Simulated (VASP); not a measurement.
Write the native input for VASP 6.6.1 that does the following.

```
Task                   : single point
Functional             : PBE
Dispersion             : D3(BJ)
Potentials or basis    : VASP PAW PBE potentials, release 64 (W_sv, S)
Cutoff                 : 400 eV
k mesh                 : 6 × 6 × 1
Occupations            : gaussian, width 0.1 eV
Spin                   : no spin polarisation
Dipole correction      : yes
Further INCAR settings : ALGO = Normal; EDIFF = 1e-06; NBANDS = 20; NELMDL = -8
```

The structure of WS2 lies in POSCAR:

```
WS2
1.0
    3.6158755200      0.0000000000      0.0000000000
   -1.8079377600      3.1314400572      0.0000000000
    0.0000000000      0.0000000000     32.0000000000
W S
1 2
Direct
    0.0000000000      0.0000000000      0.5000000000
    0.3333333333      0.6666666667      0.5479194503
    0.6666666667      0.3333333333      0.4520805497
```

One way to write it, as run:

INCAR

```
SYSTEM = WS2
  PREC = Accurate
  ENCUT = 400
  EDIFF = 1E-6
  ISMEAR = 0
  SIGMA = 0.1
  LREAL = .FALSE.
  LASPH = .TRUE.
  NELM = 120
  ALGO = Normal
  ISIF = 2
  LWAVE = .FALSE.
  LCHARG = .TRUE.
  LDIPOL = .TRUE.
  IDIPOL = 3
  DIPOL = 0.5 0.5 0.500
  GGA = PE
  IVDW = 12
  LELF = .TRUE.
  LVHAR = .TRUE.
  LVACPOTAV = .TRUE.
  NBANDS = 20
  GGA_COMPAT = .FALSE.
  NELMDL = -8
```

KPOINTS

```
regular mesh
0
G
  6 6 1
  0 0 0
```

Potentials or basis: VASP PAW PBE potentials, release 64 (W_sv, S).

Run with:

```console
$ cat potpaw_PBE.64/W_sv/POTCAR potpaw_PBE.64/S/POTCAR > POTCAR
$ mpirun -np 1 vasp_std > vasp.out
```

Results of the run:

* Largest force: 1.864 eV/Å
* Band gap on the k mesh: zero (bands 13 and 14 overlap by 0.79 eV)
* Dispersion energy per atom: -0.235 eV
* Work function of the upper face: 5.28 eV
* Work function of the lower face: 5.28 eV

Caveat: spin-orbit coupling is left out, which moves the levels of the heavy elements.

Run time: 57 s on 1 thread of Intel(R) Xeon(R) Processor (Emerald Rapids) (shared host), peak memory 0.33 GiB.
